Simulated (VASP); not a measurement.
# SrO (P1) in VASP: notebook, part 2 of 2

VASP 6.6.1.

### Step 3. Single point, PBE

INCAR

```
SYSTEM = SrO
ALGO = Normal
EDIFF = 1E-6
ENCUT = 520
GGA = PE
ISIF = 2
ISMEAR = -1
LASPH = .True.
LCHARG = .False.
LREAL = Auto
LWAVE = .False.
NBANDS = 78
NELM = 60
PREC = Accurate
SIGMA = 0.1551
```

KPOINTS

```
Automatic mesh
0
Gamma
  2 2 2
  0.5 0.5 0.5
```

POSCAR

```
SrO
1.0
   -2.1796601131      3.7752820591      5.2567107590
   -2.1796601131      3.7752820591     -5.2567107590
   -6.5389803393     -3.7752820591      0.0000000000
Sr O
8 8
Direct
    0.9396066567      0.0146404140      0.3331636752
    0.4797931517      0.5321551729      0.3367166571
    0.7422751927      0.7558711471      0.8522179133
    0.1901040665      0.2771691574      0.8254316288
    0.4473610618      0.0147150396      0.1695302777
    0.9655227933      0.5117603343      0.1630671505
    0.2422342960      0.7881112011      0.6288769508
    0.7198625041      0.2675842432      0.6724369065
    0.6853099653      0.2506162747      0.3079993824
    0.2332666377      0.7541619514      0.3039032367
    0.5271878794      0.0010446071      0.8387565697
    1.0120626566      0.5600573801      0.8431387429
    0.7326675799      0.7345638227      0.1670919896
    0.2204964605      0.2313922474      0.1953436379
    0.4735538293      0.4767512660      0.6473340902
    1.0250223392      0.0810360277      0.6253144195
```

Potentials or basis: VASP PAW PBE potentials, release 64 (Sr_sv, O).

The run is started by

```bash
cat potpaw_PBE.64/Sr_sv/POTCAR potpaw_PBE.64/O/POTCAR > POTCAR
mpirun -np 1 vasp_std > vasp.out
```

It took 2.6 min on 1 thread of Intel Xeon 6975P-C (Granite Rapids), shared host; peak memory 0.41 GiB.

The run converged. Its results:

| Quantity | Value |
| --- | --- |
| Free energy | -93.1163 eV |
| Pressure | 0.3 GPa |
| Largest force | 2.446 eV/Å |
| Band gap on the k mesh | 2.90 eV (least direct gap 3.05 eV) |

Forces on the atoms (eV/Å):
```
Sr   0.584  1.023  0.115
Sr   1.339 -1.012  0.869
Sr   0.424 -0.038 -0.706
Sr  -1.911  1.341  0.729
Sr   0.886  0.860  0.069
Sr  -0.567 -0.149  0.729
Sr  -0.978 -0.366  0.037
Sr   0.612  0.078 -0.158
O   -1.388  0.499  0.686
O   -0.592 -1.332 -0.197
O    0.693  0.022 -0.387
O    0.880 -0.098  0.006
O   -0.107  0.381 -0.321
O    0.786  0.428 -1.281
O   -1.216  0.168 -0.624
O    0.555 -1.807  0.433
```

Stress tensor (GPa, compression positive):
```
 0.86  0.06  0.12
 0.06 -0.62  0.10
 0.12  0.10  0.60
```

Levels at points of the mesh, in eV from the valence-band top:
```csv
k point,band 62,band 63,band 64,band 65,band 66,band 67
"(0.25, 0.25, 0.25)",-0.23,-0.15,0.00,3.17,3.51,3.98
```

Caveat: the atoms stand as in a frame of molecular dynamics; a shifted mesh leaves out Γ, where band edges can lie; forces of over 1 eV/Å act on the atoms, so gaps and moduli don't describe the material at rest.

### Step 4. Single point, PBE

INCAR

```
SYSTEM = SrO
PREC = Accurate
ENCUT = 520
EDIFF = 1E-6
ISMEAR = -1
SIGMA = 0.1551
LREAL = Auto
LASPH = .TRUE.
NELM = 80
ALGO = Normal
ISIF = 2
LWAVE = .FALSE.
LCHARG = .FALSE.
GGA = PE
NBANDS = 78
```

KPOINTS is that of step 3.

POSCAR

```
SrO
1.0
   -2.1796601131      3.7752820591      5.2567107590
   -2.1796601131      3.7752820591     -5.2567107590
   -6.5389803393     -3.7752820591      0.0000000000
Sr O
8 8
Direct
    0.9236686120     -0.0334713621      0.3397146721
    0.4804627324      0.4942656604      0.3521476257
    0.7156652464      0.7580560132      0.8462100000
    0.1961201175      0.3067588851      0.8375030069
    0.4618662273      0.0178022286      0.1229494137
    1.0078185097      0.4863197768      0.1868076229
    0.2357169617      0.8031018030      0.6676634502
    0.7340929184      0.2810518230      0.6614281239
    0.7380721424      0.2466051171      0.3233083973
    0.2030591634      0.6916268472      0.3733842988
    0.4918686345      0.0230804297      0.8265779654
    0.9948398673      0.5373385685      0.8276247208
    0.6946090150      0.7482769859      0.1501945082
    0.2164065933      0.2379276557      0.1686257952
    0.4606542413      0.5341058763      0.7058654117
    0.9501962184      0.0096110832      0.6717864377
```

The run is started by

```bash
cat potpaw_PBE.64/Sr_sv/POTCAR potpaw_PBE.64/O/POTCAR > POTCAR
mpirun -np 1 vasp_std > vasp.out
```

Run time: 2.4 min. Hardware: 1 thread of Intel Xeon 6975P-C (Granite Rapids), shared host; peak memory 0.41 GiB.

Results (log left out):

- Free energy: -93.4681 eV
- Pressure: -0.2 GPa
- Largest force: 1.690 eV/Å
- Band gap on the k mesh: 3.18 eV (least direct gap 3.29 eV)

Forces in eV/Å, atoms in the order of the input:
```
Sr  -0.489  0.786  0.047
Sr   0.320  0.137 -0.536
Sr   0.166  0.938  0.418
Sr   0.404 -0.033  1.641
Sr  -1.340 -0.809  0.121
Sr   1.204 -0.660 -0.890
Sr   0.085 -0.809  0.061
Sr  -0.109 -0.647  0.332
O   -0.098 -0.512 -0.516
O   -0.045  1.145 -0.376
O    0.255  0.736 -0.314
O   -0.020 -0.556 -0.675
O   -1.167 -0.927 -0.054
O   -0.180  0.043  0.153
O    1.061  0.424  0.746
O   -0.048  0.743 -0.159
```

Stress tensor (GPa, compression positive):
```
 1.55  0.29 -0.14
 0.29 -1.75  0.49
-0.14  0.49 -0.35
```

Levels at points of the mesh, in eV from the valence-band top:
| k point | band 62 | band 63 | band 64 | band 65 | band 66 | band 67 |
| --- | --- | --- | --- | --- | --- | --- |
| (0.25, 0.25, 0.25) | -0.27 | -0.11 | 0.00 | 3.48 | 3.82 | 4.02 |

Caveat: the atoms stand as in a frame of molecular dynamics; a shifted mesh leaves out Γ, where band edges can lie; forces of over 1 eV/Å act on the atoms, so gaps and moduli don't describe the material at rest. A k mesh can miss the band edges.

### Step 5. Overview

```tsv
cell	gap on the mesh (eV)	pressure (GPa)	largest force (eV/Å)
as given, atomic positions A	3.07	-0.6	3.57
as given, atomic positions B	2.90	0.3	2.45
as given, atomic positions C	3.18	-0.2	1.69
```

Alike in all rows: task single point; level PBE; potentials or basis VASP PAW PBE potentials, release 64 (Sr_sv, O); no spin polarisation; k mesh 2 × 2 × 2, shifted; cutoff (eV) 520; smearing fermi-dirac 0.1551 eV.

Caveats: the atoms stand as in a frame of molecular dynamics; a shifted mesh leaves out Γ, where band edges can lie; forces of over 1 eV/Å act on the atoms, so gaps and moduli don't describe the material at rest.

Absolute energies hang on the potentials; compare differences alone.
